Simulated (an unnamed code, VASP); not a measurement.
# Two plane-wave programs on La

Contents of INCAR:

```
PREC = Accurate ; ENCUT = 520
EDIFF = 1E-6 ; ISMEAR = -1
SIGMA = 0.1 ; LREAL = False
LASPH = True ; NELM = 80
ALGO = Normal ; ISIF = 2
LWAVE = False ; LCHARG = False
NBANDS = 30
```

KPOINTS

```
regular mesh
0
Gamma
  5 5 2
```

The input POSCAR:

```
La
1.0
    3.5996230182      0.0000000000      0.0000000000
   -1.7998115091      3.1173649778      0.0000000000
    0.0000000000      0.0000000000     11.5524372057
La
4
Direct
    0.0000000000      1.0000000000      0.0000000000
    1.0000000000      1.0000000000      0.5000000000
    0.3333333333      0.6666666667      0.7500000000
    0.6666666667      0.3333333333      0.2500000000
```

Input for the unnamed code:

```yaml
crystal:
  lattice:
    - [3.5996230182, 0.0, 0.0]
    - [-1.7998115091, 3.1173649778, 0.0]
    - [0.0, 0.0, 11.5524372057]
  atoms:
    - { symbol: La, position: [0.0, 1.0, 0.0] }
    - { symbol: La, position: [1.0, 1.0, 0.5] }
    - { symbol: La, position: [0.3333333333, 0.6666666667, 0.75] }
    - { symbol: La, position: [0.6666666667, 0.3333333333, 0.25] }
hamiltonian:
  xc: lda
  pseudopotentials:
    kind: paw
    paw:
      La: "pseudopotentials/La.paw"
basis:
  ecutwfc: 420
  fft_grid_basis: typed
kpoints:
  mp_grid: { grid: [5, 5, 2], shift: [0, 0, 0] }
magnetization:
  spin_polarized: false
scf:
  occupations: { method: fermi_dirac, width: 0.1 }
  lower_state_search: "off"
output:
  stress: true
  write_density: true
  write_potential: true
  elf: true
  volumetric_format: npy
```

Alike in both runs: task single point; functional LDA; k mesh 5 × 5 × 2; occupations fermi-dirac, width 0.1 eV; no spin polarisation.

```csv
,VASP,unnamed code
version,VASP 6.6.1,unnamed code
potentials or method,"VASP PAW LDA potentials, release 64 (La), cutoff 520 eV","plane waves (420 eV) with PAW, scalar-relativistic"
valence electrons in the cell,44,44
```

```csv
,VASP,unnamed code,unnamed code less VASP
pressure (GPa),0.3,0.3,+0.08
"traceless stress, the component that is largest in VASP (GPa)",-1.63,-1.64,-0.008
```

LDA's correlation is that of Perdew and Zunger in VASP and of Perdew and Wang (1992) in the unnamed code.

The k mesh is coarse, so the values compare programs but aren't converged. Spin-orbit coupling is off throughout.

How long it took:

- unnamed code: 2.8 s of wall time on 2 threads of an Arm Neoverse V1, started by `dft run input.yaml --threads 2 --pin off --max-ram 5120MiB --backend cpu --events-out ev --progress --plain --runs-dir out`.

Each time is that of a single run on a host shared with other jobs, which can slow it. A time includes anything else that the run computed. The unnamed code was a development build. These times show the scale of the cost.
